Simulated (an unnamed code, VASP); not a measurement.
LaV3As3 in VASP and in the unnamed code

```xyz
7
Lattice="5.2020 0.0000 0.0000 0.0000 5.2020 0.0000 0.0000 0.0000 5.2020" Properties=species:S:1:pos:R:3 pbc="T T T"
La    2.6010    2.6010    2.6010
V     2.6010    2.6010    0.0000
V     0.0000    2.6010    2.6010
V     2.6010    0.0000    2.6010
As    2.6010    0.0000    0.0000
As    0.0000    2.6010    0.0000
As    0.0000    0.0000    2.6010
```

Change from the starting cell: species swapped into the La3GaBr3 type (Pm-3m, No. 221).

Alike in both runs: functional PBE; k mesh 4 × 4 × 4; occupations gaussian, width 0.1 eV; collinear spin.

The unnamed code relaxed the structure, and its values are those at the end. VASP's run is a single point on that final structure, the one shown.

|  | VASP | unnamed code |
| --- | --- | --- |
| version | VASP 6.6.1 | unnamed code |
| potentials or method | VASP PAW PBE potentials, release 64 (La, V_sv, As) | scalar-relativistic, plane waves, PAW |
| plane-wave cutoff (eV) | 500 | 420 |
| valence electrons in the cell | 65 | 95 |

The unnamed code gave:

```
gap on the k mesh at the Fermi level (eV)                     : none
pressure (GPa)                                                : -0.2
net moment per atom (μB)                                      : 0.56
size of the moment on the site where the two differ most (μB) : 1.23
```

Q: Estimate VASP's values.

A: gap on the k mesh at the Fermi level (eV): none; pressure (GPa): -0.1; net moment per atom (μB): 0.56; size of the moment on the site where the two differ most (μB): 1.29.

Site moments also hang on the region over which each program counts them. A gap of «none» marks a metal or a gap that the smearing closes. The functional is the same, so the differences come from potentials, cutoffs and numerics. VASP's potentials hold 65 valence electrons a cell and the unnamed code's 95, so a difference there can come from the potentials and not from the codes.

Spin-orbit coupling is off throughout.

How long it took:

|  | VASP | unnamed code |
| --- | --- | --- |
| wall time | not given | 47 s |
| run on | 1 core | 1 thread |
| processor | Intel Xeon 8259CL | Intel Xeon 6975P-C (Granite Rapids) |
| launch command | `mpirun -np 1 vasp_std > vasp.out` | `dft run input.yaml --threads 1 --pin off --max-ram 2560MiB --backend cpu --events-out ev --progress --plain --runs-dir out` |

Each run was timed once on a shared host, so it is rough. The unnamed code's time covers its whole relaxation, of 4 steps. The unnamed code was a development build.
